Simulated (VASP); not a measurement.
Set up this calculation in VASP 6.6.1, as the native input.

```
Task                   : single point
Functional             : PBE
Potentials or basis    : VASP PAW PBE potentials, release 64 (Co, Mn_pv, Mg, O)
Cutoff                 : 520 eV
k mesh                 : 9 × 6 × 5
Occupations            : fermi-dirac, width 0.05 eV
Spin                   : collinear spin, ferromagnetic start
Starting moments       : [2.0, 4.0, 0.0, 0.0, 0.0, 0.0, 0.0] μB
Dipole correction      : no
Further INCAR settings : ALGO = Normal; EDIFF = 1e-06; NBANDS = 37
```

The structure of MgMnCoO4 lies in POSCAR:

```
MgMnCoO4
1.0
    2.9310002060      0.0000000000      0.0000000000
    0.2141127943      5.2136631061      0.0000000000
    0.1098687336      1.4299112562      5.0392798726
Co Mn Mg O
1 1 1 4
Direct
    0.9632079600      0.5779083800      0.5870283800
    0.5069257900      0.9681577600      0.9672239300
    0.4739883500      0.3001481400      0.2911247100
    0.4935918200      0.2867608700      0.6730399900
    0.9913137700      0.1416696700      0.1312262600
    0.0240338200      0.8166876600      0.8198657300
    0.5099655000      0.6799395000      0.2878730000
```

The input as run:

INCAR

```
  PREC = Accurate
  ENCUT = 520
  EDIFF = 1E-6
  ISMEAR = -1
  SIGMA = 0.05
  LREAL = F
  LASPH = T
  NELM = 150
  ALGO = Normal
  ISIF = 2
  LWAVE = F
  LCHARG = F
  ISPIN = 2
  MAGMOM = 2 4 0 0 0 0 0
  LORBIT = 11
  LMAXMIX = 4
  GGA = PE
  NBANDS = 37
  KPAR = 4
```

KPOINTS

```
Automatic mesh
0
Gamma
  9 6 5
```

Potentials or basis: VASP PAW PBE potentials, release 64 (Co, Mn_pv, Mg, O).

Command:

```sh
$ cat potpaw_PBE.64/Co/POTCAR potpaw_PBE.64/Mn_pv/POTCAR potpaw_PBE.64/Mg/POTCAR potpaw_PBE.64/O/POTCAR > POTCAR
$ mpirun -np 4 vasp_std > vasp.out
```

It gave:

```json
{
 "Pressure": "-4.2 GPa",
 "Largest force": "0.189 eV/Å",
 "Band gap on the k mesh": "0.02 eV (least direct gap 0.14 eV)",
 "Net moment": "5.99 μB per cell",
 "Site moments": "Co +2.53; Mn +2.74; Mg +0.00; O +0.18, +0.04, +0.10 (each value once) μB",
 "Valence electrons inside the program's atomic spheres": "Co 7.79; Mn 11.56; Mg 0.42; O 5.01, 5.04, 4.98, 5.00"
}
```

Caveat: the cell stands under tension; the smearing spreads over this small gap.

Wall time 9.5 min on 4 MPI ranks on Oxide Virtual Turin-like Processor, with other jobs on the host, peak memory 0.65 GiB a rank.
